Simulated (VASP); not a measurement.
HC18F, 20 atoms in the cell. The cell holds a slab with vacuum, 20 atoms: a = 7.398 Å, b = 7.398 Å, c = 11.000 Å, α = 90.00°, β = 90.00°, γ = 120.00°. 

- Program: VASP 6.6.1
- Task: single point
- Functional: PBE
- Dispersion: D3(BJ)
- Potentials or basis: VASP PAW PBE potentials, release 64 (C_h, F_h, H_h)
- Cutoff: 1010 eV
- k mesh: 2 × 2 × 1
- Occupations: gaussian, width 0.02 eV
- Spin: no spin polarisation
- Dipole correction: no
- Further INCAR settings: LREAL = Auto; ALGO = Normal; EDIFF = 1e-06; NBANDS = 56; NELMDL = -8

Potentials or basis: VASP PAW PBE potentials, release 64 (C_h, F_h, H_h).

Launch:

```console
$ cat potpaw_PBE.64/C_h/POTCAR potpaw_PBE.64/F_h/POTCAR potpaw_PBE.64/H_h/POTCAR > POTCAR
$ mpirun -np 1 vasp_std > vasp.out
```

Hardware: 1 thread of Intel(R) Xeon(R) Platinum 8559C (Emerald Rapids), with other jobs on the host.

Problem. Estimate the wall time of this run.

Solution. Run time: 13 min on 1 thread of Intel(R) Xeon(R) Platinum 8559C (Emerald Rapids) (shared host), peak memory 1.4 GiB. Counts: scf iterations 25, k points 4.
